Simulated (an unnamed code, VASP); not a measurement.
# Two plane-wave programs on Mg2CdN2

```
CELL_PARAMETERS angstrom
3.44630 0.00000 0.00000
-1.72315 3.07689 0.00000
0.00000 0.00000 5.98383
ATOMIC_POSITIONS crystal
Mg 0.66667 0.33333 0.15344
Mg 0.33333 0.66667 0.84656
Cd 0.00000 0.00000 0.50000
N 0.66667 0.33333 0.77223
N 0.33333 0.66667 0.22777
```

Change from the starting cell: strain -0.0300 x Voigt [1, 0, 0, 0, 0, 0], atoms carried along.

Alike in both runs: task single point; functional PBEsol; k mesh 12 × 12 × 6; occupations gaussian, width 0.03 eV; no spin polarisation.

|  | VASP | unnamed code |
| --- | --- | --- |
| version | VASP 6.6.1 | unnamed code |
| potentials or method | VASP PAW PBE potentials, release 64 (Mg, Cd, N) | scalar-relativistic, plane waves, PAW |
| plane-wave cutoff (eV) | 520 | 420 |
| valence electrons in the cell | 26 | 50 |

|  | VASP | unnamed code | unnamed code less VASP |
| --- | --- | --- | --- |
| gap on the k mesh at the Fermi level (eV) | 0.43 | 0.43 | +0.002 |
| least direct gap on the mesh (eV) | 0.69 | 0.68 | -0.004 |
| pressure (GPa) | -0.1 | -0.4 | -0.25 |
| traceless stress, the component that is largest in VASP (GPa) | 3.57 | 3.52 | -0.051 |
| rms of the force components (eV/Å) | 0.135 | 0.142 | +0.0074 |

VASP's potentials were made for PBE, not for PBEsol. Atom by atom the forces differ by 0.017 eV/Å (rms over components). The functional is the same, so the differences come from potentials, cutoffs and numerics. VASP's potentials hold 26 valence electrons a cell and the unnamed code's 50, so a difference there can come from the potentials and not from the codes.

Run times:

- unnamed code: 14 s of wall time on 1 thread (processor not recorded), started by `dft run input.yaml --threads 1 --pin off --max-ram 1228MiB --backend cpu --events-out ev --progress --plain --runs-dir out`.

Each run was timed once on a shared host, so it is rough. A run may also have computed things that aren't shown. The unnamed code was a development build. These times show the scale of the cost.
